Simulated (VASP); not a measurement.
**HfS2: single point with PBE+D3(BJ)**

The system is HfS2, a slab with vacuum.

```
S Hf
1.0
     3.76300    0.00000    0.00000
    -1.88150    3.25885    0.00000
     0.00000    0.00000   31.82470
S Hf
2 1
Cartesian
  1.8815 1.0863 14.5329
  0.0000 2.1726 17.2919
  0.0000 0.0000 15.9124
```

```yaml
Program: VASP 6.6.1
Task: single point
Functional: PBE
Dispersion: D3(BJ)
Potentials_or_basis: VASP PAW PBE potentials, release 64 (S, Hf_pv)
Cutoff: 400 eV
k_mesh: 9 × 9 × 1
Occupations: gaussian, width 0.02 eV
Spin: no spin polarisation
```

```yaml
Largest_force: 0.030 eV/Å
Band_gap_on_the_k_mesh: 1.70 eV (least direct gap 2.13 eV)
Dispersion_energy_per_atom: -0.213 eV
```

Forces on the atoms (eV/Å):
```
S    0.000  0.000 -0.030
S    0.000  0.000  0.030
Hf   0.000  0.000  0.000
```

Levels at points of the mesh, in eV from the valence-band top:
```csv
k point,band 8,band 9,band 10,band 11,band 12,band 13,band 14,band 15
"(0.00, 0.00, 0.00)",-2.63,-0.49,0.00,0.00,2.13,2.13,3.03,5.46
```

Wall time 2.1 min on 1 thread of Intel(R) Xeon(R) Processor (Emerald Rapids) (shared host), peak memory 0.42 GiB.

Caveat: spin-orbit coupling is left out, which moves the levels of the heavy elements.
